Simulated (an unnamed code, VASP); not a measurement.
**CeO2 in VASP and in the unnamed code**

File POSCAR:

```
CeO2
1.0
    0.0000000000      2.7116773003      2.7116773003
    2.7116773003      0.0000000000      2.7116773003
    2.7116773003      2.7116773003      0.0000000000
Ce O
1 2
Direct
    0.0000000000      0.0000000000      0.0000000000
    0.2500000000      0.2500000000      0.2500000000
    0.7500000000      0.7500000000      0.7500000000
```

The input INCAR.step1:

```
PREC = Accurate
ENCUT = 520
EDIFF = 1E-5
ISMEAR = -1
SIGMA = 0.05
LREAL = False
LASPH = True
NELM = 80
ALGO = Normal
ISIF = 2
LWAVE = True
LCHARG = False
NBANDS = 19
GGA = PE
```

Contents of INCAR.step2:

```
PREC = Accurate
ENCUT = 520
EDIFF = 1E-6
ISMEAR = -1
SIGMA = 0.05
LREAL = False
LASPH = True
NELM = 80
ALGO = Normal
ISIF = 2
LWAVE = False
LCHARG = False
GGA = PE
LHFCALC = True
HFSCREEN = 0.2079
PRECFOCK = Normal
NBANDS = 19
ISTART = 1
```

The input KPOINTS:

```
Automatic mesh
0
Gamma
  4 4 4
```

Input for the unnamed code:

```yaml
crystal:
  lattice:
    - [0.0, 2.711677300275, 2.711677300275]
    - [2.711677300275, 0.0, 2.711677300275]
    - [2.711677300275, 2.711677300275, 0.0]
  atoms:
    - { symbol: Ce, position: [0.0, 0.0, 0.0] }
    - { symbol: O, position: [0.25, 0.25, 0.25] }
    - { symbol: O, position: [0.75, 0.75, 0.75] }
kpoints:
  mp_grid: { grid: [4, 4, 4] }
hamiltonian:
  xc: hse06
  pseudopotentials: { kind: paw }
scf:
  occupations: { method: fermi_dirac, width: 0.05 }
output:
  forces: true
  stress: true
  eigenvalues: true
```

Alike in both runs: task single point; functional HSE06; k mesh 4 × 4 × 4; occupations fermi-dirac, width 0.05 eV; no spin polarisation.

|  | VASP | unnamed code |
| --- | --- | --- |
| version | VASP 6.6.1 | unnamed-code development build |
| potentials or method | VASP PAW PBE potentials, release 64 (Ce, O), cutoff 520 eV | plane waves, PAW datasets (generated soft set 1) |
| valence electrons in the cell | 24 | 24 |

```csv
,VASP,unnamed code,unnamed code less VASP
gap on the k mesh at the Fermi level (eV),3.52,3.57,+0.053
```

The unnamed code's warnings: stress exchange threshold loose, stress scf threshold loose.

The k mesh is coarse, so the values compare programs but aren't converged. Neither program's run includes spin-orbit coupling.

The command was `mpirun -np 1 vasp_std > vasp.out`.
